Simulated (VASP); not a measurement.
Wanted: the native input for a VASP 6.6.1 run.

```
Task                   : electric field gradients
Functional             : PBE
Potentials or basis    : VASP PAW PBE potentials, release 64 (Na_pv)
Cutoff                 : 520 eV
k mesh                 : 13 × 13 × 13
Occupations            : fermi-dirac, width 0.08 eV
Spin                   : no spin polarisation
Dipole correction      : no
Further INCAR settings : ALGO = Normal; EDIFF = 1e-08; NBANDS = 10
```

The structure of Na lies in POSCAR:

```
Na
1.0
   -2.0798100732      2.0798100732      2.0798100732
    2.0798100732     -2.0798100732      2.0798100732
    2.0798100732      2.0798100732     -2.0798100732
Na
1
Direct
    0.0000000000      0.0000000000      0.0000000000
```

This cell differs from its parent crystal: volume scaled by 0.975.

One way to write it, as run:

INCAR

```
  ALGO = Normal
  EDIFF = 1E-8
  ENCUT = 520
  GGA = PE
  ISIF = 2
  ISMEAR = -1
  LASPH = True
  LCHARG = False
  LEFG = True
  LREAL = False
  LWAVE = False
  NBANDS = 10
  NELM = 80
  PREC = Accurate
  SIGMA = 0.08
```

KPOINTS

```
k-points
0
Gamma
  13 13 13
```

Potentials or basis: VASP PAW PBE potentials, release 64 (Na_pv).

Run with:

```bash
$ cat potpaw_PBE.64/Na_pv/POTCAR > POTCAR
$ mpirun -np 1 vasp_std > vasp.out
```

Results of the run:

| Item | Value |
| --- | --- |
| Pressure | 0.2 GPa |

Caveat: without QUAD_EFG the Cq values of the log hold for a quadrupole moment of 1 mb, not for the nuclei.

It took 8.6 s on 1 thread of Intel(R) Xeon(R) 6975P-C (Granite Rapids), on a shared host, peak memory 0.16 GiB.
